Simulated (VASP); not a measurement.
Be2Se:

```
Be Se
1.0
     2.54565   -2.89533    0.00000
     2.54565    2.89533    0.00000
     0.00000    0.00000    2.92549
Be Se
2 1
Cartesian
  1.2728 -1.4477 0.0000
  1.2728 1.4477 0.0000
  2.5457 0.0000 1.4627
```

The cell was generated, and may not be a known phase.

| Item | Value |
| --- | --- |
| Program | VASP 6.6.1 |
| Task | relaxation of cell and atoms |
| Functional | PBE |
| Potentials or basis | VASP PAW PBE potentials, release 64 (Be, Se) |
| Cutoff | 600 eV |
| k mesh | 5 × 5 × 7 |
| Occupations | gaussian, width 0.2 eV |
| Spin | no spin polarisation |

At the start: pressure 2.1 GPa; volume 14.37 Å³/atom.

Q: Where does the relaxation end?

A: Over 7 steps the energy falls by 369.9 meV/atom and the volume is 13.59 Å³/atom (-5.5 %); space group Cmmm (No. 65, to 0.1 Å) before and after.

The path:
| step | energy change (eV) | largest force (eV/Å) | pressure (GPa) | volume (Å³) |
| --- | --- | --- | --- | --- |
| 1 | 0.0000 | 0.0000 | 2.09 | 43.12 |
| 2 | -0.9231 | 0.0000 | -3.56 | 43.82 |
| 3 | -1.0633 | 0.0000 | -4.34 | 43.78 |
| 4 | -1.0636 | 0.0000 | -4.39 | 43.81 |
| 5 | -1.1068 | 0.0000 | -0.52 | 41.09 |
| 6 | -1.1070 | 0.0000 | -0.19 | 40.90 |
| 7 | -1.1098 | 0.0000 | -0.03 | 40.76 |

Final structure:
```
CELL_PARAMETERS angstrom
2.25379 -2.59057 0.00000
2.25379 2.59057 0.00000
0.00000 0.00000 3.49079
ATOMIC_POSITIONS crystal
Be 0.50000 0.00000 0.00000
Be 0.00000 0.50000 0.00000
Se 0.50000 0.50000 0.50000
```

Caveat: a cell axis changed by over 15 % at a fixed basis, so the end point is rough.

Timing: the PBE cell relaxation behind this (3 atoms in its input) took 58 s on one MPI rank of Intel Xeon 8481C. The command was `mpirun -np 1 vasp_std > vasp.out`. The host was shared with other jobs, which can slow a run.
